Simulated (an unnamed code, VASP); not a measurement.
Ge: VASP beside the unnamed code

File INCAR:

```
SYSTEM = Ge
PREC = Accurate
ENCUT = 520
EDIFF = 1E-7
ISMEAR = 0
SIGMA = 0.15
LREAL = .False.
LASPH = .True.
NELM = 80
ALGO = Fast
ISIF = 2
LWAVE = .False.
LCHARG = .False.
GGA = PS
NBANDS = 13
```

File KPOINTS:

```
regular mesh
0
Gamma
  24 24 22
  0 0 0
```

POSCAR

```
Ge
1.0
    1.3826056148     -2.4817087228      0.0000000000
    1.3826056148      2.4817087228      0.0000000000
    0.0000000000      0.0000000000      2.6427277819
Ge
1
Direct
    0.5000000000      0.5000000000      0.0000000000
```

Input for the unnamed code:

```yaml
crystal:
  lattice:
    - [1.3826056148, -2.4817087228, 0.0]
    - [1.3826056148, 2.4817087228, 0.0]
    - [0.0, 0.0, 2.6427277819]
  atoms:
    - { symbol: Ge, position: [0.5, 0.5, 0.0] }
basis:
  ecutwfc: 420
kpoints:
  mp_grid: { grid: [24, 24, 22] }
hamiltonian:
  xc: pbesol
scf:
  occupations: { method: gaussian, width: 0.15 }
output:
  forces: true
  stress: true
  eigenvalues: true
```

Change from the starting cell: strain -0.0150 x Voigt [0, 1, 0, 0, 0, 0], atoms carried along.

Alike in both runs: task single point; functional PBEsol; k mesh 24 × 24 × 22; occupations gaussian, width 0.15 eV; no spin polarisation.

```csv
,VASP,unnamed code
version,VASP 6.6.1,unnamed code
potentials or method,"VASP PAW PBE potentials, release 64 (Ge_d)","scalar-relativistic, plane waves, PAW"
plane-wave cutoff (eV),520,420
valence electrons in the cell,14,14
```

|  | VASP | unnamed code | unnamed code less VASP |
| --- | --- | --- | --- |
| gap on the k mesh at the Fermi level (eV) | none | none | - |
| pressure (GPa) | 1.4 | 1.2 | -0.16 |
| traceless stress, the component that is largest in VASP (GPa) | 1.71 | 1.69 | -0.021 |

VASP's potentials were made for PBE, not for PBEsol. A gap of «none» marks a metal or a gap that the smearing closes. The functional is the same, so the differences come from potentials, cutoffs and numerics.

Time and hardware:

- unnamed code: 17 s of wall time on 1 thread of an Arm Neoverse V2, started by `dft run input.yaml --threads 1 --pin off --max-ram 2560MiB --backend cpu --events-out ev --progress --plain --runs-dir out`.

Each time is that of a single run on a host shared with other jobs, which can slow it. A run may also have computed things that aren't shown. The unnamed code was a development build.
